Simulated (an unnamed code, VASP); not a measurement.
TaN in VASP and in the unnamed code

File INCAR:

```
SYSTEM = TaN
ALGO     = Normal         ! electronic algorithm
EDIFF    = 1E-6           ! SCF threshold, eV
ENCUT    = 600            ! plane-wave cutoff, eV
GGA      = PS             ! functional
GGA_COMPAT= .FALSE.      
ISIF     = 2              ! what is computed and relaxed
ISMEAR   = -1             ! smearing method
LASPH    = .TRUE.         ! aspherical terms in the spheres
LCHARG   = .FALSE.        ! write CHGCAR
LREAL    = .FALSE.        ! projectors in reciprocal space
LWAVE    = .FALSE.        ! write WAVECAR
NBANDS   = 33             ! bands
NELM     = 120            ! most SCF steps
PREC     = Accurate       ! precision mode
SIGMA    = 0.01           ! smearing width, eV
```

Contents of KPOINTS:

```
k-points
0
G
  6 6 9
  0 0 0
```

The input POSCAR:

```
TaN
1.0
    5.0899302701      0.0000000000      0.0000000000
   -2.5449651350      4.4080089174      0.0000000000
    0.0000000000      0.0000000000      2.8515751625
Ta N
3 3
Direct
    0.3333333333      0.6666666667      0.5000000000
    0.6666666667      0.3333333333      0.5000000000
    0.0000000000      0.0000000000      0.0000000000
    0.3928500000      0.0000000000      0.0000000000
    0.6071500000      0.6071500000      0.0000000000
    0.0000000000      0.3928500000      0.0000000000
```

Input for the unnamed code:

```yaml
crystal:
  lattice:
    - [5.0899302701, 0.0, 0.0]
    - [-2.544965135, 4.4080089174, 0.0]
    - [0.0, 0.0, 2.8515751625]
  atoms:
    - { symbol: Ta, position: [0.3333333333, 0.6666666667, 0.5] }
    - { symbol: Ta, position: [0.6666666667, 0.3333333333, 0.5] }
    - { symbol: Ta, position: [0.0, 0.0, 0.0] }
    - { symbol: "N", position: [0.39285, 0.0, 0.0] }
    - { symbol: "N", position: [0.60715, 0.60715, 0.0] }
    - { symbol: "N", position: [0.0, 0.39285, 0.0] }
kpoints:
  mp_grid: { grid: [6, 6, 9] }
  band_path:
    path:
      - [0.0, 0.0, 0.0]
      - [0.5, 0.0, 0.0]
      - [0.3333333333, 0.3333333333, 0.0]
      - [0.0, 0.0, 0.0]
      - [0.0, 0.0, 0.5]
      - [0.5, 0.0, 0.5]
      - [0.3333333333, 0.3333333333, 0.5]
      - [0.0, 0.0, 0.5]
      - [0.5, 0.0, 0.5]
    npoints: 5
scf:
  occupations: { method: fermi_dirac, width: 0.01 }
hamiltonian:
  xc: pbesol
  pseudopotentials: { kind: all_electron, lapw: { basis_error: 0.001 } }
output:
  forces: true
  stress: true
  eigenvalues: true
```

Change from the starting cell: volume scaled by 0.94.

Alike in both runs: task single point; functional PBEsol; k mesh 6 × 6 × 9; occupations fermi-dirac, width 0.01 eV; no spin polarisation.

|  | VASP | unnamed code |
| --- | --- | --- |
| version | VASP 6.6.1 | unnamed code |
| potentials or method | VASP PAW PBE potentials, release 64 (Ta_pv, N), cutoff 600 eV | all-electron LAPW, scalar-relativistic |

|  | VASP | unnamed code | unnamed code less VASP |
| --- | --- | --- | --- |
| pressure (GPa) | 19.9 | 18.5 | -1.36 |
| traceless stress, the component that is largest in VASP (GPa) | -0.09 | 0.14 | +0.230 |
| rms of the force components (eV/Å) | 0.130 | 0.116 | -0.0139 |

VASP's potentials were made for PBE, not for PBEsol. Atom by atom the forces differ by 0.014 eV/Å (rms over components). The unnamed code ran all-electron here, and VASP with PAW potentials.

Neither program's run includes spin-orbit coupling.

How long it took:

- unnamed code: 195 s of wall time on 2 threads of an Arm Neoverse V1, started by `dft run input.yaml --threads 2 --pin off --max-ram 8192MiB --backend cpu --events-out ev --progress --plain --runs-dir out`.

Each run was timed once on a shared host, so it is rough. A run may also have computed things that aren't shown. The unnamed code was a development build.
